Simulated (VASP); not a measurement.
Write the native input for VASP 6.6.1 that does the following.

```
Task                   : single point
Functional             : PBE
Potentials or basis    : VASP PAW PBE potentials, release 64 (Mn_pv)
Cutoff                 : 520 eV
k mesh                 : 20 × 20 × 20
Occupations            : gaussian, width 0.05 eV
Spin                   : no spin polarisation
Dipole correction      : no
Further INCAR settings : ALGO = Fast; EDIFF = 1e-06; NBANDS = 12
```

The structure of Mn lies in POSCAR:

```
Mn
1.0
    0.0000000000      1.7510215378      1.7510215378
    1.7510215378      0.0000000000      1.7510215378
    1.7510215378      1.7510215378      0.0000000000
Mn
1
Direct
    0.0000000000      0.0000000000      0.0000000000
```

This isn't the form of Mn at room conditions, which is a 58-atom cubic cell.

These files were run (other wordings do the same):

INCAR

```
SYSTEM = Mn
PREC = Accurate
ENCUT = 520
EDIFF = 1E-6
ISMEAR = 0
SIGMA = 0.05
LREAL = .False.
LASPH = .True.
NELM = 60
ALGO = Fast
ISIF = 2
LWAVE = .False.
LCHARG = .False.
GGA = PE
NBANDS = 12
```

KPOINTS

```
Automatic mesh
0
Gamma
  20 20 20
  0 0 0
```

Potentials or basis: VASP PAW PBE potentials, release 64 (Mn_pv).

Run with:

```sh
$ cat potpaw_PBE.64/Mn_pv/POTCAR > POTCAR
$ mpirun -np 1 vasp_std > vasp.out
```

It gave:

```
Pressure               : 0.0 GPa
Band gap on the k mesh : zero (an odd number of electrons rules out a gap without spin polarisation)
```

Caveat: the run has no spin polarisation.

Wall time 18 s on 1 thread of Intel(R) Xeon(R) 6975P-C (Granite Rapids), on a shared host, peak memory 0.14 GiB.
